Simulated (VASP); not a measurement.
Input of a VASP 6.6.1 run:

Contents of INCAR:

```
SYSTEM = ZnO
PREC = Accurate
ENCUT = 600
EDIFF = 1E-6
ISMEAR = -1
SIGMA = 0.02
LREAL = .FALSE.
LASPH = .TRUE.
NELM = 120
ALGO = Normal
ISIF = 2
LWAVE = .FALSE.
LCHARG = .FALSE.
GGA = PE
NBANDS = 26
GGA_COMPAT = .FALSE.
```

The input KPOINTS:

```
Automatic mesh
0
G
  11 11 6
  0 0 0
```

File POSCAR:

```
ZnO
1.0
    3.2494000000      0.0000000000      0.0000000000
   -1.6247000000      2.8140629471      0.0000000000
    0.0000000000      0.0000000000      5.2558380000
Zn O
2 2
Direct
    0.3333333333      0.6666666667      0.0018317249
    0.6666666667      0.3333333333      0.5018317249
    0.3333333333      0.6666666667      0.3802682751
    0.6666666667      0.3333333333      0.8802682751
```

Potentials or basis: VASP PAW PBE potentials, release 64 (Zn, O).

Launch:

```bash
$ cat potpaw_PBE.64/Zn/POTCAR potpaw_PBE.64/O/POTCAR > POTCAR
$ mpirun -np 1 vasp_std > vasp.out
```

Problem. What does it give for the pressure?

Solution. 4.3 GPa.

Problem. Estimate the band gap on the k mesh.

Solution. 0.76 eV.

Stress tensor (GPa, compression positive):
```
4.42 0.00 0.00
0.00 4.42 0.00
0.00 0.00 4.20
```

Caveat: the cell differs from its parent crystal (z stretched by +1 %, then relaxed in part); the cell stands under pressure; semilocal functionals underestimate gaps, and a narrow one can read as zero.

Cost: the PBE single point behind this (4 atoms in its input) took 1.8 min on one MPI rank of AMD EPYC 7R43 (Zen 3). The host was shared, so the time is rough.
